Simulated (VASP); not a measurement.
A run of VASP 6.6.1:

Contents of INCAR:

```
ALGO = Normal
EDIFF = 1E-6
ENCUT = 520
GGA = PE
GGA_COMPAT = False
ISIF = 2
ISMEAR = -1
ISPIN = 2
LASPH = True
LCHARG = False
LORBIT = 11
LREAL = Auto
LWAVE = False
MAGMOM = 0 0 0 0 0 0.04 0 0 0 0 0 0 0 0 0 0.07 0.03 0 0.08 0 0 0 0.06 0 0 0 0.05 0 0 0 0 0 0 0 0 0.01 0 0 0.01
NBANDS = 126
NELM = 200
NUPDOWN = 1.0
PREC = Accurate
SIGMA = 0.01
```

KPOINTS

```
k-points
0
Gamma
  1 1 1
```

Contents of POSCAR:

```
Al15ZnO23
1.0
    2.4039417600      1.3879164200      4.3742070900
   -4.8078835200      2.7758328500      8.7484141900
    0.0000000000     -5.5516656900      8.7484141900
Al Zn O
15 1 23
Direct
    0.6814039422      0.3432779487      0.3062632049
    0.1420601076      0.0777184438      0.0780300885
    0.3625945833      0.1713313680      0.1769798958
    0.6283431596      0.3307946947      0.8259743696
    0.8484661816      0.4302779544      0.9219666874
    0.1500630895      0.0601692879      0.5801892786
    0.3162752623      0.1677896953      0.7036875050
    0.6528780102      0.8219855361      0.3255892312
    0.8558523790      0.9313543591      0.4250040846
    0.1452227112      0.5734209093      0.0781921331
    0.3428876764      0.6855043369      0.1734126201
    0.6510471174      0.8189398384      0.8222883626
    0.8457867083      0.9219116831      0.9310987519
    0.1617196457      0.5681796571      0.5666566188
    0.3518959021      0.6736615479      0.6753378471
    0.9241523911      0.4142786565      0.4365136010
    0.4423985548      0.0277064450      0.3803805554
    0.9494564176      0.1328725891      0.2687716324
    0.0815870703      0.3671949535      0.2205440524
    0.7518345444      0.2145949363      0.0316591799
    0.5606233372      0.4785431765      0.1171807239
    0.4410820181      0.0224030974      0.8842519531
    0.9340217950      0.1327340804      0.7678469931
    0.0380404076      0.3722962332      0.7294363974
    0.6328289635      0.2240160286      0.5191038008
    0.2443340859      0.2856025748      0.9641944594
    0.5354061291      0.4758828168      0.6296452828
    0.4238734556      0.5336098702      0.3681912510
    0.9506336532      0.6406929213      0.2603448397
    0.0506272440      0.8782488029      0.2273918012
    0.7503139221      0.7166887376      0.0325572835
    0.2497647702      0.7887021275      0.4656620273
    0.5588629567      0.9772794994      0.1217178141
    0.4354534531      0.5271803549      0.8804673800
    0.9435776060      0.6280652596      0.7718840203
    0.0439466563      0.8709980566      0.7275899756
    0.7534813477      0.7107637410      0.5323376155
    0.2484869990      0.7904218682      0.9621577507
    0.5421403792      0.9647906148      0.6274387203
```

Potentials or basis: VASP PAW PBE potentials, release 64 (Al, Zn, O).

The run is started by

```bash
$ cat potpaw_PBE.64/Al/POTCAR potpaw_PBE.64/Zn/POTCAR potpaw_PBE.64/O/POTCAR > POTCAR
$ mpirun -np 1 vasp_gam > vasp.out
```

Hardware: 1 thread of Intel(R) Xeon(R) Processor (Emerald Rapids), with other jobs on the host.

Question: Estimate the wall time of this run.

Answer: It took 11 min on 1 thread of Intel(R) Xeon(R) Processor (Emerald Rapids), on a shared host, peak memory 0.74 GiB. Counts: scf iterations 17, k points 1.
